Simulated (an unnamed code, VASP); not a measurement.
**One calculation of GaO4, two programs**

```xyz
5
Lattice="4.0134 0.0000 0.0000 0.0000 4.0134 0.0000 0.0000 0.0000 4.0134" Properties=species:S:1:pos:R:3 pbc="T T T"
Ga    0.0000    0.0000    0.0000
O     1.0806    2.9328    2.9328
O     2.9328    1.0806    2.9328
O     2.9328    2.9328    1.0806
O     1.0806    1.0806    1.0806
```

Alike in both runs: functional PBE; k mesh 4 × 4 × 4; occupations gaussian, width 0.1 eV; collinear spin.

The unnamed code relaxed the structure, and its values are those at the end. VASP's run is a single point on that final structure, the one shown.

```csv
,VASP,unnamed code
version,VASP 6.6.1,unnamed code
potentials or method,"VASP PAW PBE potentials, release 64 (Ga_d, O_h)","scalar-relativistic, plane waves, PAW"
plane-wave cutoff (eV),1340,420
valence electrons in the cell,37,37
```

```csv
,VASP,unnamed code,unnamed code less VASP
gap on the k mesh at the Fermi level (eV),none,none,-
pressure (GPa),-0.4,-0.2,+0.13
rms of the force components (eV/Å),0.018,0.004,-0.0138
net moment per atom (μB),1.00,1.00,0.000
size of the moment on the site where the two differ most (μB),0.77,1.08,+0.314
```

Site moments also hang on the region over which each program counts them. A gap of «none» marks a metal or a gap that the smearing closes. The functional is the same, so the differences come from potentials, cutoffs and numerics.

The k mesh is coarse, so the values compare programs but aren't converged.

Time and hardware:

|  | unnamed code | VASP |
| --- | --- | --- |
| wall time | 21 s | not given |
| run on | 1 thread | 1 core |
| processor | Arm Neoverse V2 | Intel Xeon 6975P-C (Granite Rapids) |
| launch command | `dft run input.yaml --threads 1 --pin off --max-ram 2560MiB --backend cpu --events-out ev --progress --plain --runs-dir out` | `mpirun -np 1 vasp_std > vasp.out` |

Each time is that of a single run on a host shared with other jobs, which can slow it. The unnamed code's time covers its whole relaxation, of 6 steps. The unnamed code was a development build.
